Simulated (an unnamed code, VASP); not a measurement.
One calculation of MgF2, two programs

```
CELL_PARAMETERS angstrom
4.69682 0.00000 0.00000
0.00000 4.69682 0.00000
0.00000 0.00000 21.74368
ATOMIC_POSITIONS crystal
Mg 0.00000 0.00000 0.32193
Mg 0.50000 0.50000 0.39316
Mg 0.00000 0.00000 0.46439
Mg 0.50000 0.50000 0.53561
Mg 0.00000 0.00000 0.60684
Mg 0.50000 0.50000 0.67807
F 0.69700 0.69700 0.32193
F 0.30300 0.30300 0.32193
F 0.80300 0.19700 0.39316
F 0.19700 0.80300 0.39316
F 0.69700 0.69700 0.46439
F 0.30300 0.30300 0.46439
F 0.80300 0.19700 0.53561
F 0.19700 0.80300 0.53561
F 0.69700 0.69700 0.60684
F 0.30300 0.30300 0.60684
F 0.80300 0.19700 0.67807
F 0.19700 0.80300 0.67807
```

Alike in both runs: task relaxation of the atoms; functional PBE; k mesh 4 × 4 × 1; occupations gaussian, width 0.03 eV; no spin polarisation.

|  | VASP | unnamed code |
| --- | --- | --- |
| version | VASP 6.6.1 | unnamed code |
| potentials or method | VASP PAW PBE potentials, release 64 (Mg, F) | scalar-relativistic, plane waves, PAW |
| plane-wave cutoff (eV) | 520 | 420 |
| valence electrons in the cell | 96 | 144 |

```csv
,VASP,unnamed code,unnamed code less VASP
"gap on the k mesh at the Fermi level, each at its own relaxed structure (eV)",6.02,6.04,+0.022
```

VASP's potentials hold 96 valence electrons a cell and the unnamed code's 144, so a difference there can come from the potentials and not from the codes.

Run times:

|  | VASP | unnamed code |
| --- | --- | --- |
| wall time | not given | 27 s |
| run on | 4 cores (one MPI rank each) | 4 threads |
| processor | Intel Xeon Platinum 8259CL (Skylake/Cascade Lake) | Intel Xeon Platinum 8559C (Emerald Rapids) |
| launch command | `mpirun -np 4 vasp_std > vasp.out` | `dft run input.yaml --threads 4 --pin off --max-ram 12288MiB --backend cpu --events-out ev --progress --plain --runs-dir out` |

Each run was timed once on a host shared with other jobs, which can slow it. The unnamed code's time covers its whole relaxation, of 5 steps. The unnamed code was a development build. These times show the scale of the cost.
